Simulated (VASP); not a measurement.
Input of a VASP 6.6.1 run:

The input INCAR:

```
PREC     = Accurate       # precision mode
ENCUT    = 520            # plane-wave cutoff, eV
EDIFF    = 1E-6           # SCF threshold, eV
ISMEAR   = 0              # smearing method
SIGMA    = 0.1            # smearing width, eV
LREAL    = F              # projectors in reciprocal space
LASPH    = T              # aspherical terms in the spheres
NELM     = 60             # most SCF steps
ALGO     = Normal         # electronic algorithm
ISIF     = 2              # what is computed and relaxed
LWAVE    = F              # write WAVECAR
LCHARG   = F              # write CHGCAR
LDIPOL   = T            
IDIPOL   = 3            
DIPOL    = 0.5 0.5 0.305
GGA      = PE             # functional
NBANDS   = 36             # bands
```

Contents of KPOINTS:

```
Automatic mesh
0
Gamma
  5 5 1
```

File POSCAR:

```
Al6N
1.0
    5.7143028096      0.0000000000      0.0000000000
    0.0000000000      5.7143028096      0.0000000000
    0.0000000000      0.0000000000     22.1750227687
Al N
12 2
Direct
    0.2500000000      0.2500000000      0.1803831293
    0.2500000000      0.7500000000      0.1803831293
    0.7500000000      0.2500000000      0.1803831293
    0.7500000000      0.7500000000      0.1803831293
    0.0000000000      0.0000000000      0.2744094920
    0.0000000000      0.5000000000      0.2744094920
    0.5000000000      0.0000000000      0.2744094920
    0.5000000000      0.5000000000      0.2744094920
    0.2500000000      0.2500000000      0.3686590473
    0.2500000000      0.7500000000      0.3686590473
    0.7500000000      0.2500000000      0.3686590473
    0.7500000000      0.7500000000      0.3686590473
    0.4125002618      0.5000000000      0.4859080814
    0.5874997382      0.5000000000      0.4859080814
```

Potentials or basis: VASP PAW PBE potentials, release 64 (Al, N).

Launch:

```bash
$ cat potpaw_PBE.64/Al/POTCAR potpaw_PBE.64/N/POTCAR > POTCAR
$ mpirun -np 1 vasp_std > vasp.out
```

(1) What does it give for the largest force?

(2) What does it give for the band gap on the k mesh?

Answers

(1) 26.882 eV/Å.

(2) zero (bands 23 and 24 overlap by 0.52 eV).

Caveat: the standard files for N, O and F lose accuracy on very short bonds.

Timing: the PBE single point behind this (14 atoms in its input) needed 10 min (wall time) on one MPI rank of Intel Xeon Platinum 8259CL (Skylake/Cascade Lake). The host was shared, so the time is rough.
